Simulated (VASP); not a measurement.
# GdMn (Pm-3m) in VASP: single point with PBE+U

Aim: the single point of GdMn with PBE+U.

Everything below comes from runs of VASP 6.6.1. Logs are shortened: lines on timing, memory, paths and dates and some standing lists are left out, and cuts for length are marked.

## 1. The cell of the first run

It takes space group Pm-3m (No. 221, cubic). The conventional cell has a = 3.562 Å, b = 3.562 Å, c = 3.562 Å, α = 90.00°, β = 90.00°, γ = 90.00°. Gd (site symmetry m-3m) has 8 Mn at 3.09 Å and 6 Gd at 3.56 Å within 4.1 Å. Mn (site symmetry m-3m) has 8 Gd at 3.09 Å and 6 Mn at 3.56 Å within 4.1 Å.

## 2. Single point, PBE+U

Input file INCAR:

```
PREC = Accurate ; ENCUT = 520
EDIFF = 1E-6 ; ISMEAR = 0
SIGMA = 0.05 ; LREAL = False
LASPH = True ; NELM = 150
ALGO = Normal ; ISIF = 2
LWAVE = False ; LCHARG = False
LMAXMIX = 6 ; LDAU = True
LDAUTYPE = 2 ; LDAUL = 3 -1
LDAUU = 6 0 ; LDAUJ = 0 0
LDAUPRINT = 1 ; GGA = PE
NBANDS = 22
```

Input file KPOINTS:

```
Automatic mesh
0
Gamma
  8 8 8
```

Input file POSCAR:

```
GdMn
1.0
    3.5623726939      0.0000000000      0.0000000000
    0.0000000000      3.5623726939      0.0000000000
    0.0000000000      0.0000000000      3.5623726939
Gd Mn
1 1
Direct
    0.0000000000      0.0000000000      0.0000000000
    0.5000000000      0.5000000000      0.5000000000
```

Potentials or basis: VASP PAW PBE potentials, release 64 (Gd, Mn_pv).

Launch:

```sh
cat potpaw_PBE.64/Gd/POTCAR potpaw_PBE.64/Mn_pv/POTCAR > POTCAR
mpirun -np 1 vasp_std > vasp.out
```

OUTCAR:

```text
PREC = Accurate
   ENCUT = 520
   EDIFF = 1E-6
   ISMEAR = 0
   LREAL = False
   LASPH = True
   NELM = 150
   ISIF = 2
   GGA = PE

 ion  position               nearest neighbor table
   1  0.000  0.000  0.000-   2 3.09   2 3.09   2 3.09   2 3.09   2 3.09   2 3.09   2 3.09   2 3.09

   2  0.500  0.500  0.500-   1 3.09   1 3.09   1 3.09   1 3.09   1 3.09   1 3.09   1 3.09   1 3.09

  LATTYP: Found a simple cubic cell.
 ALAT       =     3.5623726939

  Lattice vectors:

 A1 = (   3.5623726939,   0.0000000000,   0.0000000000)
 A2 = (   0.0000000000,   3.5623726939,   0.0000000000)
 A3 = (   0.0000000000,   0.0000000000,   3.5623726939)

Analysis of symmetry for initial positions (statically):
=====================================================================
 Subroutine PRICEL returns:
 Original cell was already a primitive cell.

 Routine SETGRP: Setting up the symmetry group for a
 simple cubic supercell.

 Subroutine GETGRP returns: Found 48 space group operations
 (whereof 48 operations were pure point group operations)
 out of a pool of 48 trial point group operations.

The static configuration has the point symmetry O_h .

Analysis of symmetry for dynamics (positions and initial velocities):
=====================================================================
 Subroutine PRICEL returns:
 Original cell was already a primitive cell.

 Routine SETGRP: Setting up the symmetry group for a
 simple cubic supercell.

 Subroutine GETGRP returns: Found 48 space group operations
 (whereof 48 operations were pure point group operations)
 out of a pool of 48 trial point group operations.

The dynamic configuration has the point symmetry O_h .

 Subroutine INISYM returns: Found 48 space group operations
 (whereof 48 operations are pure point group operations),
 and found     1 'primitive' translations

----------------------------------------------------------------------------------------

                                     Primitive cell

  volume of cell :      45.2083

  direct lattice vectors                    reciprocal lattice vectors
     3.562372694  0.000000000  0.000000000     0.280711786  0.000000000  0.000000000
     0.000000000  3.562372694  0.000000000     0.000000000  0.280711786  0.000000000
     0.000000000  0.000000000  3.562372694     0.000000000  0.000000000  0.280711786

  length of vectors
     3.562372694  3.562372694  3.562372694     0.280711786  0.280711786  0.280711786

  position of ions in fractional coordinates (direct lattice)
     0.000000000  0.000000000  0.000000000
     0.500000000  0.500000000  0.500000000

  ion indices of the primitive-cell ions
   primitive index   ion index
                 1           1
                 2           2

----------------------------------------------------------------------------------------

 KPOINTS: Automatic mesh

Automatic generation of k-mesh.
 Grid dimensions read from file:
 generate k-points for:    8    8    8

[... 74 lines left out ...]
   NELECT =      31.0000    total number of electrons
   NUPDOWN=      -1.0000    fix difference up-down
   EMIN   =  10.00;   EMAX   =-10.00  energy-range for DOS
   EFERMI =   0.00;   METHOD = LEGACY
   ISMEAR =     0;   SIGMA  =   0.05  broadening in eV -4-tet -1-fermi 0-gaus
   EFERMI_NEDOS =   21; number of points for ismear=-14 and -15
   IALGO  =     38    algorithm
   IMIX   =      4    mixing-type and parameters
     AMIX     =   0.40;   BMIX     =  1.00
     AMIX_MAG =   1.60;   BMIX_MAG =  1.00
  volume/ion in A,a.u.               =      22.60       152.54
  Fermi-wavevector in a.u.,A,eV,Ry     =   1.443630  2.728066 28.355480  2.084069
  Thomas-Fermi vector in A             =   2.562016
   LORBIT       =      0    0 simple, 1 ext, 2 COOP (PROOUT), +10 PAW based schemes
 LDA+U is selected, type is set to LDAUTYPE =  2
   angular momentum for each species LDAUL =     3   -1
   U (eV)           for each species LDAUU =   6.0  0.0
   J (eV)           for each species LDAUJ =   0.0  0.0
   GGA     = PE    functional components
   LHFCALC =     F    Hartree Fock is set to
   AEXX    =    0.0000 exact exchange contribution
   IVDW    =     0    specifies the selected vdW correction
   LEPSILON=     F    determine dielectric tensor
   LRPA    =     F    only Hartree local field effects (RPA)
 non-spin polarized calculation
 Gauss-broadening in eV      SIGMA  =   0.05
  energy-cutoff  :      520.00
  volume of cell :       45.21
 maximum number of plane-waves:      1236
 NGX is ok and might be reduce to    28
   NGX = 13   NGY = 13   NGZ = 13

atom =   1  type =  1  l = 3

 onsite density matrix

spin component  1

  0.5834 -0.0000  0.4496 -0.0000 -0.0000 -0.0000 -0.0000
 -0.0000  0.9503 -0.0000  0.0000  0.0000 -0.0000 -0.0000
  0.4496 -0.0000  0.3512 -0.0000  0.0000  0.0000 -0.0000
 -0.0000  0.0000 -0.0000  0.9316 -0.0000  0.0000 -0.0000
 -0.0000  0.0000  0.0000 -0.0000  0.3512 -0.0000 -0.4496
 -0.0000 -0.0000  0.0000  0.0000 -0.0000  0.0029 -0.0000
 -0.0000 -0.0000 -0.0000 -0.0000 -0.4496 -0.0000  0.5834

spin component  2

  0.5834 -0.0000  0.4496 -0.0000 -0.0000 -0.0000 -0.0000
 -0.0000  0.9503 -0.0000  0.0000  0.0000 -0.0000 -0.0000
  0.4496 -0.0000  0.3512 -0.0000  0.0000  0.0000 -0.0000
 -0.0000  0.0000 -0.0000  0.9316 -0.0000  0.0000 -0.0000
 -0.0000  0.0000  0.0000 -0.0000  0.3512 -0.0000 -0.4496
 -0.0000 -0.0000  0.0000  0.0000 -0.0000  0.0029 -0.0000
 -0.0000 -0.0000 -0.0000 -0.0000 -0.4496 -0.0000  0.5834

 occupancies and eigenvectors

  o =  0.0029  v =  0.6124  0.0000 -0.7906  0.0000  0.0000  0.0000  0.0000  0.0000  0.0000  0.0000  0.0000  0.0000  0.0000  0.0000      0.0000  0.0000  0.0000  0.0000  0.0000  0.0000  0.0000  0.0000  0.0000  0.0000  0.0000  0.0000  0.0000  0.0000
  o =  0.0029  v =  0.0000  0.0000  0.0000  0.0000  0.0000  0.0000  0.0000  0.6124  0.0000 -0.7906  0.0000  0.0000  0.0000  0.0000      0.0000  0.0000  0.0000  0.0000  0.0000  0.0000  0.0000  0.0000  0.0000  0.0000  0.0000  0.0000  0.0000  0.0000
  o =  0.0029  v =  0.0000 -0.0000  0.0000  0.0000  0.7906  0.0001  0.6124  0.0000  0.0000  0.0000  0.0000  0.0000  0.0000  0.0000      0.0000  0.0000  0.0000  0.0000  0.0000  0.0000  0.0000  0.0000  0.0000  0.0000  0.0000  0.0000  0.0000  0.0000
  o =  0.0029  v =  0.0000  0.0000  0.0000  0.0000  0.0000  0.0000  0.0000  0.0000 -0.0000  0.0000  0.0000  0.7906  0.0001  0.6124      0.0000  0.0000  0.0000  0.0000  0.0000  0.0000  0.0000  0.0000  0.0000  0.0000  0.0000  0.0000  0.0000  0.0000
  o =  0.0029  v =  0.0000  0.0000  0.0000  0.0000  0.0000  0.0000  0.0000  0.0000  0.0000 -0.0000 -0.0000  0.0001 -1.0000  0.0000      0.0000  0.0000  0.0000  0.0000  0.0000  0.0000  0.0000  0.0000  0.0000  0.0000  0.0000  0.0000  0.0000  0.0000
  o =  0.0029  v =  0.0000  0.0000 -0.0000 -0.0000  0.0001 -1.0000  0.0000  0.0000  0.0000  0.0000  0.0000  0.0000  0.0000  0.0000      0.0000  0.0000  0.0000  0.0000  0.0000  0.0000  0.0000  0.0000  0.0000  0.0000  0.0000  0.0000  0.0000  0.0000
  o =  0.9316  v =  0.0000  0.0000  0.0000  0.0000  0.0000  0.0000  0.0000 -0.7906  0.0000 -0.6124  0.0000  0.0000  0.0000  0.0000      0.0000  0.0000  0.0000  0.0000  0.0000  0.0000  0.0000  0.0000  0.0000  0.0000  0.0000  0.0000  0.0000  0.0000
  o =  0.9316  v = -0.7906  0.0000 -0.6124  0.0000  0.0000  0.0000  0.0000  0.0000  0.0000  0.0000  0.0000  0.0000  0.0000  0.0000      0.0000  0.0000  0.0000  0.0000  0.0000  0.0000  0.0000  0.0000  0.0000  0.0000  0.0000  0.0000  0.0000  0.0000
  o =  0.9316  v =  0.0000  0.0000  0.0000  0.0004 -0.6124 -0.0000  0.7906  0.0000  0.0000  0.0000  0.0000  0.0000  0.0000  0.0000      0.0000  0.0000  0.0000  0.0000  0.0000  0.0000  0.0000  0.0000  0.0000  0.0000  0.0000  0.0000  0.0000  0.0000
  o =  0.9316  v =  0.0000  0.0000  0.0000  0.0000  0.0000  0.0000  0.0000  0.0000  0.0000  0.0000  0.0004 -0.6124 -0.0000  0.7906      0.0000  0.0000  0.0000  0.0000  0.0000  0.0000  0.0000  0.0000  0.0000  0.0000  0.0000  0.0000  0.0000  0.0000
  o =  0.9316  v =  0.0000 -0.0000  0.0000 -1.0000 -0.0003 -0.0000  0.0003  0.0000  0.0000  0.0000  0.0000  0.0000  0.0000  0.0000      0.0000  0.0000  0.0000  0.0000  0.0000  0.0000  0.0000  0.0000  0.0000  0.0000  0.0000  0.0000  0.0000  0.0000
  o =  0.9316  v =  0.0000  0.0000  0.0000  0.0000  0.0000  0.0000  0.0000  0.0000 -0.0000  0.0000 -1.0000 -0.0003 -0.0000  0.0003      0.0000  0.0000  0.0000  0.0000  0.0000  0.0000  0.0000  0.0000  0.0000  0.0000  0.0000  0.0000  0.0000  0.0000
  o =  0.9503  v =  0.0000 -1.0000 -0.0000  0.0000 -0.0000  0.0000  0.0000  0.0000  0.0000  0.0000  0.0000  0.0000  0.0000  0.0000      0.0000  0.0000  0.0000  0.0000  0.0000  0.0000  0.0000  0.0000  0.0000  0.0000  0.0000  0.0000  0.0000  0.0000
  o =  0.9503  v =  0.0000  0.0000  0.0000  0.0000  0.0000  0.0000  0.0000  0.0000 -1.0000 -0.0000  0.0000 -0.0000  0.0000  0.0000      0.0000  0.0000  0.0000  0.0000  0.0000  0.0000  0.0000  0.0000  0.0000  0.0000  0.0000  0.0000  0.0000  0.0000

 number of electron      31.0000003 magnetization

 Free energy of the ion-electron system (eV)
  ---------------------------------------------------
  ext. energy  EPLUGINS =         0.00000000
  ---------------------------------------------------
  free energy    TOTEN  =        -9.48581073 eV

  energy without entropy =       -9.47399285  energy(sigma->0) =       -9.47990179

 E-fermi :   3.7596     XC(G=0): -10.8950

 val. band max:        3.7547079983   @ k =   0.3750   0.3750   0.2500
 cond. band min:       3.7639972838   @ k =   0.2500   0.2500   0.0000
 fundamental gap:      0.0092892855
 Fermi energy:         3.7595966067

 k-point     1 :       0.0000    0.0000    0.0000
  band No.  band energies     occupation
      1     -43.5193      2.00000
      2     -43.5193      2.00000
      3     -43.5193      2.00000
      4     -36.8704      2.00000
      5     -14.8502      2.00000
      6     -14.8502      2.00000
[... 589 lines left out ...]
     21       8.8221      0.00000
     22       8.8299      0.00000

 [... further k-points ...]
[... 5 lines left out ...]
  --------------------------------------------------------------------------------------
  -------------------------------------------------------------------------------------
  Total       -1.8580909     -1.8580909     -1.8580909     -0.0000000     -0.0000000     -0.0000000
  in kB      -65.8505613    -65.8505613    -65.8505613     -0.0000000     -0.0000000     -0.0000000
  external PRESSURE =     -65.8505613 kB  Pullay stress =       0.0000000 kB

 VOLUME and BASIS-vectors are now :
 -----------------------------------------------------------------------------
  energy-cutoff  :      520.00
  volume of cell :       45.21
      direct lattice vectors                 reciprocal lattice vectors
     3.562372694  0.000000000  0.000000000     0.280711786  0.000000000  0.000000000
     0.000000000  3.562372694  0.000000000     0.000000000  0.280711786  0.000000000
     0.000000000  0.000000000  3.562372694     0.000000000  0.000000000  0.280711786

 POSITION                                       TOTAL-FORCE (eV/Angst)
 -----------------------------------------------------------------------------------
      0.00000      0.00000      0.00000         0.000000      0.000000      0.000000
      1.78119      1.78119      1.78119         0.000000      0.000000      0.000000
 -----------------------------------------------------------------------------------
    total drift:                                0.000000      0.000000      0.000000

  FREE ENERGIE OF THE ION-ELECTRON SYSTEM (eV)
  ---------------------------------------------------
  free  energy   TOTEN  =        -9.4858107284 eV

  energy  without entropy=       -9.4739928497  energy(sigma->0) =       -9.47990179
```

It took 4 min on 1 thread of Oxide Virtual Turin-like, shared host; peak memory 0.15 GiB.

Results:

| Quantity | Value |
| --- | --- |
| Free energy | -9.4858 eV |
| Pressure | -6.6 GPa |
| Band gap on the k mesh | zero (an odd number of electrons rules out a gap without spin polarisation) |

Levels at points of the mesh, in eV from the Fermi level:
| k point | band 12 | band 13 | band 14 | band 15 | band 16 | band 17 | band 18 | band 19 |
| --- | --- | --- | --- | --- | --- | --- | --- | --- |
| (0.00, 0.00, 0.00) | -0.56 | -0.55 | -0.55 | 0.05 | 0.05 | 0.05 | 2.93 | 2.93 |
| (0.50, 0.00, 0.00) | -0.67 | -0.67 | -0.67 | 0.19 | 0.19 | 0.38 | 1.05 | 1.94 |
| (0.50, 0.50, 0.00) | -0.61 | -0.54 | -0.54 | -0.44 | 0.57 | 0.91 | 2.11 | 2.11 |
| (0.50, 0.50, 0.50) | -0.33 | -0.33 | -0.33 | -0.31 | -0.31 | -0.31 | 0.59 | 0.59 |

Eigenvalues of the final occupation matrices:
| site | spin | trace | eigenvalues |
| --- | --- | --- | --- |
| site 1 f | 1 | 3.75 | 0.00 0.00 0.00 0.93 0.93 0.93 0.95 |
| site 1 f | 2 | 3.75 | 0.00 0.00 0.00 0.93 0.93 0.93 0.95 |

Caveat: the cell stands under tension; spin-orbit coupling is left out, which moves the levels of the heavy elements; the run has no spin polarisation; U without spin polarisation on a metal has little footing.
